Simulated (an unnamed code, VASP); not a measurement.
# InO: VASP beside the unnamed code

```xyz
4
Lattice="3.5918 0.0000 0.0000 -1.7959 3.1106 0.0000 0.0000 0.0000 17.1473" Properties=species:S:1:pos:R:3 pbc="T T T"
In    1.7959    1.0369   10.1172
In    1.7959    1.0369    7.0300
O     0.0000    0.0000   10.9720
O     0.0000    0.0000    6.1753
```

Change from the starting cell: strain +0.040 along x and y, +0.080 along z, atoms carried along.

Alike in both runs: task single point; functional r2SCAN; k mesh 12 × 12 × 2; occupations gaussian, width 0.05 eV; no spin polarisation.

|  | VASP | unnamed code |
| --- | --- | --- |
| version | VASP 6.6.1 | unnamed code |
| potentials or method | VASP PAW PBE potentials, release 64 (In_d, O) | scalar-relativistic, plane waves, PAW |
| plane-wave cutoff (eV) | 520 | 500 |
| valence electrons in the cell | 38 | 38 |

|  | VASP | unnamed code | unnamed code less VASP |
| --- | --- | --- | --- |
| gap on the k mesh at the Fermi level (eV) | 0.43 | 0.44 | +0.007 |
| least direct gap on the mesh (eV) | 1.00 | 1.01 | +0.007 |
| rms of the force components (eV/Å) | 0.593 | 0.619 | +0.0260 |

VASP's potentials were made for PBE, not for r2SCAN. Atom by atom the forces differ by 0.028 eV/Å (rms over components).

Time and hardware:

- unnamed code: 11 s of wall time on 1 thread of an AMD EPYC 9R45 (Zen 5), started by `dft run input.yaml --threads 1 --pin off --max-ram 2560MiB --backend cpu --events-out ev --progress --plain --runs-dir out`.

Each time is that of a single run on a shared host, so it is rough. A run may also have computed things that aren't shown. The unnamed code was a development build.
